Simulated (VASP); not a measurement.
Write the native input for VASP 6.6.1 that does the following.

```
Task                   : single point
Functional             : r2SCAN
Potentials or basis    : VASP PAW PBE potentials, release 64 (Rb_sv, Cl)
Cutoff                 : 550 eV
k mesh                 : 7 × 7 × 7
Occupations            : fermi-dirac, width 0.05 eV
Spin                   : no spin polarisation
Dipole correction      : no
Further INCAR settings : ALGO = Normal; EDIFF = 1e-06; NBANDS = 15
```

Crystal: RbCl.

```
CELL_PARAMETERS angstrom
0.00000 3.20716 3.20716
3.20716 0.00000 3.20716
3.20716 3.20716 0.00000
ATOMIC_POSITIONS crystal
Rb 0.00000 0.00000 0.00000
Cl 0.50000 0.50000 0.50000
```

These files were run (other wordings do the same):

POSCAR

```
RbCl
1.0
    0.0000000000      3.2071649199      3.2071649199
    3.2071649199      0.0000000000      3.2071649199
    3.2071649199      3.2071649199      0.0000000000
Rb Cl
1 1
Direct
    0.0000000000      0.0000000000      0.0000000000
    0.5000000000      0.5000000000      0.5000000000
```

INCAR.step1

```
  PREC = Accurate
  ENCUT = 550
  ISMEAR = -1
  SIGMA = 0.05
  LREAL = F
  LASPH = T
  NELM = 120
  NBANDS = 15
  GGA = PE
  ALGO = Normal
  EDIFF = 1E-5
  LWAVE = T
  LCHARG = F
  GGA_COMPAT = F
```

INCAR.step2

```
  PREC = Accurate
  ENCUT = 550
  EDIFF = 1E-6
  ISMEAR = -1
  SIGMA = 0.05
  LREAL = F
  LASPH = T
  NELM = 120
  ALGO = Normal
  ISIF = 2
  LWAVE = F
  LCHARG = T
  METAGGA = R2SCAN
  LMIXTAU = T
  LELF = T
  LVHAR = T
  NBANDS = 15
  ISTART = 1
  GGA_COMPAT = F
```

KPOINTS

```
Automatic mesh
0
Gamma
  7 7 7
```

Potentials or basis: VASP PAW PBE potentials, release 64 (Rb_sv, Cl).

Launch:

```sh
$ cat potpaw_PBE.64/Rb_sv/POTCAR potpaw_PBE.64/Cl/POTCAR > POTCAR
$ cp INCAR.step1 INCAR
$ mpirun -np 1 vasp_std > vasp.out
$ cp INCAR.step2 INCAR
$ mpirun -np 1 vasp_std > vasp.out
```

Results of the run:

```json
{
 "Pressure": "2.0 GPa",
 "Band gap on the k mesh": "5.86 eV"
}
```

Caveat: the PAW data sets were made with another functional, which shifts forces and pressure a little.

Wall time 100 s on 1 thread of AMD EPYC 7R43 64-Core Processor (Zen 3), on a shared host, peak memory 0.18 GiB.
